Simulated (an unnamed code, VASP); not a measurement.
## Two plane-wave programs on TeAs2

```xyz
6
Lattice="-3.5565 3.5565 2.9405 3.5565 -3.5565 2.9405 3.5565 3.5565 -2.9405" Properties=species:S:1:pos:R:3 pbc="T T T"
Te    0.0000    3.5565    1.4703
Te    0.0000    0.0000    0.0000
As    1.7782    0.0000    2.2054
As    1.7782    3.5565   -0.7351
As    3.5565    1.7782    0.7351
As    0.0000    1.7782    3.6756
```

Alike in both runs: task single point; functional PBEsol; k mesh 8 × 8 × 8; occupations gaussian, width 0.1 eV; no spin polarisation.

|  | VASP | unnamed code |
| --- | --- | --- |
| version | VASP 6.6.1 | unnamed code |
| potentials or method | VASP PAW PBE potentials, release 64 (Te, As) | scalar-relativistic, plane waves, PAW |
| plane-wave cutoff (eV) | 520 | 460 |
| valence electrons in the cell | 32 | 92 |

|  | VASP | unnamed code | unnamed code less VASP |
| --- | --- | --- | --- |
| gap on the k mesh at the Fermi level (eV) | none | none | - |
| pressure (GPa) | -3.7 | -3.8 | -0.10 |
| traceless stress, the component that is largest in VASP (GPa) | -0.83 | -0.88 | -0.052 |

VASP's potentials were made for PBE, not for PBEsol. A gap of «none» marks a metal or a gap that the smearing closes. The functional is the same, so the differences come from potentials, cutoffs and numerics. VASP's potentials hold 32 valence electrons a cell and the unnamed code's 92, so a difference there can come from the potentials and not from the codes.

Spin-orbit coupling is off throughout.

Cost of the runs:

|  | VASP | unnamed code |
| --- | --- | --- |
| wall time | not given | 8.4 s |
| run on | 1 core | 1 thread |
| processor | Intel Xeon 8259CL | AMD EPYC 9R45 (Zen 5) |
| launch command | `mpirun -np 1 vasp_std > vasp.out` | `dft run input.yaml --threads 1 --pin off --max-ram 2560MiB --backend cpu --events-out ev --progress --plain --runs-dir out` |

Each run was timed once on a host shared with other jobs, which can slow it. A run may also have computed things that aren't shown. The unnamed code was a development build. These times show the scale of the cost.
